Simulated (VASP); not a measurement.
**Ag: elastic constants with PBE**

Crystal: Ag.

```
Ag
1.0
     0.00000    2.07417    2.07417
     2.07417    0.00000    2.07417
     2.07417    2.07417    0.00000
Ag
1
Direct
  0.00000 0.00000 0.00000
```

- Program: VASP 6.6.1
- Task: elastic constants
- Functional: PBE
- Potentials or basis: VASP PAW PBE potentials, release 64 (Ag)
- Cutoff: 600 eV
- k mesh: 20 × 20 × 20
- Occupations: fermi-dirac, width 0.15 eV
- Spin: no spin polarisation
- Dipole correction: no
- Ions in elastic constants: relaxed
- Further INCAR settings: ALGO = Fast; EDIFF = 1e-08; IBRION = 6; POTIM = 0.015; NSW = 1; ISIF = 3

The elastic constants C11, C12, C44 are 113, 79, 45 GPa. The voigt bulk modulus is 90 GPa.

Elastic tensor in Voigt notation (GPa, in the Cartesian axes of the cell as first typed):
```
113  79  79   0   0   0
 79 113  79   0   0   0
 79  79 113   0   0   0
  0   0   0  45   0   0
  0   0   0   0  45   0
  0   0   0   0   0  45
```

Clamped-ion elastic tensor (GPa):
```
113  79  79   0   0   0
 79 113  79   0   0   0
 79  79 113   0   0   0
  0   0   0  45   0   0
  0   0   0   0  45   0
  0   0   0   0   0  45
```

Run time: 15 min on 1 thread of Intel(R) Xeon(R) 6975P-C (Granite Rapids), on a shared host, peak memory 0.85 GiB.
